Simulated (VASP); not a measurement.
Runs of VASP 6.6.1 on LaFeGe. The structure is that of space group P-6m2 (No. 187), or close to it. The cells are those of the table. 

```tsv
level	potentials or basis	cell	k mesh	cutoff (eV)	smearing	gap on the mesh (eV)	pressure (GPa)	moment (μB)
PBEsol	VASP PAW PBE potentials, release 64 (La, Ge_d, Fe_sv)	a = 4.232, b = 4.232, c = 4.286 Å, angles 90.0, 90.0, 120.0°, 3 atoms	6 × 6 × 5	690	gaussian 0.01 eV	none	-4.3	2.30
PBE	VASP PAW PBE potentials, release 64 (La, Ge_d, Fe)	a = 4.060, b = 4.060, c = 3.787 Å, angles 90.0, 90.0, 120.0°, 3 atoms	7 × 7 × 6	520	fermi-dirac 0.05 eV	none	(c)	(b)
PBE	VASP PAW PBE potentials, release 64 (La, Ge_d, Fe)	a = 4.038, b = 4.038, c = 3.579 Å, angles 90.0, 90.0, 120.0°, 3 atoms	7 × 7 × 6	520	fermi-dirac 0.05 eV	none	30.2	0.95
PBE	VASP PAW PBE potentials, release 64 (La, Ge_d, Fe)	a = 4.166, b = 4.166, c = 4.103 Å, angles 90.0, 90.0, 120.0°, 3 atoms	7 × 7 × 6	520	fermi-dirac 0.05 eV	none	4.9	1.62
PBE	VASP PAW PBE potentials, release 64 (La, Ge_d, Fe)	a = 4.123, b = 4.123, c = 3.977 Å, angles 90.0, 90.0, 120.0°, 3 atoms	7 × 7 × 6	520	fermi-dirac 0.05 eV	none	(a)	1.40
```

Alike in all rows: task single point; spin collinear, ferromagnetic start.

Task: Fill in the values left out.

Result: (a) 9.9; (b) 1.10; (c) 20.0.

Caveats: spin-orbit coupling is left out, which moves the levels of the heavy elements; the cell stands under pressure (at least some runs); the cell stands under tension (at least some runs); the PAW data sets were made with another functional, which shifts forces and pressure a little (at least some runs).

A k mesh can miss the band edges, and the runs leave out spin-orbit coupling on Ge, La.

A gap of «none» marks levels without a gap at the run's occupations.

The runs don't all hold the same shells in valence.

Wall-clock times with 3 atoms in the input: PBE single point (4 runs), 57 to 75 s each on one MPI rank of Intel Xeon 6975P-C (Granite Rapids); PBEsol single point, 2.3 min on one MPI rank of Intel Xeon Platinum 8488C (Sapphire Rapids). Launch command: `mpirun -np 1 vasp_std > vasp.out`. This isn't a like-for-like benchmark. The hosts were shared, so the times are rough.
